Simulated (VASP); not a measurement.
Here is a VASP 6.6.1 calculation.

Contents of INCAR:

```
PREC = Accurate
ENCUT = 500
EDIFF = 1E-7
ISMEAR = 0
SIGMA = 0.1
LREAL = F
LASPH = T
NELM = 120
ALGO = Normal
ISIF = 3
LWAVE = F
LCHARG = F
GGA = PE
IBRION = 2
NSW = 90
EDIFFG = -0.04
GGA_COMPAT = F
NELMIN = 4
```

Contents of KPOINTS:

```
Automatic mesh
0
Gamma
  4 4 4
```

The input POSCAR:

```
HfAs3
1.0
    4.6956731446      0.0000000000      0.0000000000
    0.0000000000      4.6956731446      0.0000000000
    0.0000000000      0.0000000000      4.6956731446
Hf As
1 3
Direct
    0.0000000000      0.0000000000      0.0000000000
    0.5000000000      0.0000000000      0.0000000000
    0.0000000000      0.5000000000      0.0000000000
    0.0000000000      0.0000000000      0.5000000000
```

Potentials or basis: VASP PAW PBE potentials, release 64 (Hf_pv, As).

Run with:

```bash
$ cat potpaw_PBE.64/Hf_pv/POTCAR potpaw_PBE.64/As/POTCAR > POTCAR
$ mpirun -np 1 vasp_std > vasp.out
```

Problem. Estimate the space group after relaxing (to 0.1 Å).

Solution. Pm-3m (No. 221).

Problem. What does it give for the relaxed cell?

Solution. a = 5.161 Å, b = 5.161 Å, c = 5.161 Å, α = 90.00°, β = 90.00°, γ = 90.00°.

Step by step:
```tsv
step	energy change (eV)	largest force (eV/Å)	pressure (GPa)	volume (Å³)
1	0.0000	0.0000	25.21	103.54
2	-0.9183	0.0000	-7.59	177.35
3	-2.1059	0.0000	-0.35	138.24
4	-2.1069	0.0000	-0.07	137.48
```

Caveat: the volume moved by over 15 % at a fixed basis, so the end points are rough; an odd number of electrons without spin polarisation forces a metal; a magnetic or distorted state may lie lower.

Cost: the PBE cell relaxation behind this (4 atoms in its input) took 82 s on one MPI rank of Intel Xeon 8481C. The host was shared, so the time is rough.
